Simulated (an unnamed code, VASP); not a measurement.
**Two plane-wave programs on Cd4Te**

```
CELL_PARAMETERS angstrom
5.36130 0.00000 0.00000
0.00000 5.36130 0.00000
0.00000 0.00000 5.36130
ATOMIC_POSITIONS crystal
Cd 0.00000 0.50000 0.50000
Cd 0.50000 0.00000 0.50000
Cd 0.50000 0.50000 0.00000
Cd 0.00000 0.00000 0.00000
Te 0.50000 0.50000 0.50000
```

Alike in both runs: task relaxation of cell and atoms; functional PBE; k mesh 4 × 4 × 4; occupations gaussian, width 0.1 eV; no spin polarisation.

```csv
,VASP,unnamed code
version,VASP 6.6.1,unnamed code
potentials or method,"VASP PAW PBE potentials, release 64 (Cd, Te), cutoff 600 eV","scalar-relativistic, plane waves, PAW"
valence electrons in the cell,54,96
```

```csv
,VASP,unnamed code,unnamed code less VASP
"gap on the k mesh at the Fermi level, each at its own relaxed structure (eV)",none,none,-
relaxed volume (Å³/atom),44.66,43.91,-0.756
relaxed cell length with the largest relative difference (Å),6.067,6.033,-0.0344
```

A gap of «none» marks a metal or a gap that the smearing closes. VASP's potentials hold 54 valence electrons a cell and the unnamed code's 96, so a difference there can come from the potentials and not from the codes.

Spin-orbit coupling is off throughout. Noted on VASP's run: the volume moved by over 15 %.

Run times:

|  | VASP | unnamed code |
| --- | --- | --- |
| wall time | not given | 59 s |
| run on | 1 core | 1 thread |
| processor | AMD EPYC 9R45 (Zen 5) | Intel Xeon at 2.7 GHz |
| launch command | `mpirun -np 1 vasp_std > vasp.out` | `dft run input.yaml --threads 1 --pin off --max-ram 2560MiB --backend cpu --events-out ev --progress --plain --runs-dir out` |

Each run was timed once on a host shared with other jobs, which can slow it. The unnamed code's time covers its whole relaxation, of 8 steps. The unnamed code was a development build. These times show the scale of the cost.
